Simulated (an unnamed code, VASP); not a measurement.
## Two plane-wave programs on Ni

```xyz
2
Lattice="0.0000 3.5170 3.5170 1.7585 0.0000 1.7585 1.7585 1.7585 0.0000" Properties=species:S:1:pos:R:3 pbc="T T T"
Ni    0.0000    0.0000    0.0000
Ni    0.0000    1.7585    1.7585
```

Change from the starting cell: moments +- scaled by 0.4, plain SCF.

Alike in both runs: task single point; functional r2SCAN; k mesh 6 × 12 × 12; occupations gaussian, width 0.1 eV; collinear spin.

|  | VASP | unnamed code |
| --- | --- | --- |
| version | VASP 6.6.1 | unnamed code |
| potentials or method | VASP PAW PBE potentials, release 64 (Ni) | PAW, plane waves, scalar-relativistic |
| plane-wave cutoff (eV) | 520 | 500 |
| valence electrons in the cell | 20 | 36 |

```csv
,VASP,unnamed code,unnamed code less VASP
pressure (GPa),-7.1,-7.6,-0.43
"traceless stress, the component that is largest in VASP (GPa)",-0.83,-0.87,-0.035
net moment per atom (μB),0.00,0.00,0.000
size of the moment on the site where the two differ most (μB),0.48,0.52,+0.033
```

VASP's potentials were made for PBE, not for r2SCAN. Site moments also hang on the region over which each program counts them. The functional is the same, so the differences come from potentials, cutoffs and numerics. VASP's potentials hold 20 valence electrons a cell and the unnamed code's 36, so a difference there can come from the potentials and not from the codes. The unnamed code's warnings: stability check not made.

Cost of the runs:

- unnamed code: 8.4 s of wall time on 2 threads of an Intel Xeon Platinum 8259CL (Skylake/Cascade Lake), started by `dft run input.yaml --threads 2 --pin off --max-ram 5120MiB --backend cpu --events-out ev --progress --plain --runs-dir out`.

Each run was timed once on a host shared with other jobs, which can slow it. A time includes anything else that the run computed. The unnamed code was a development build.
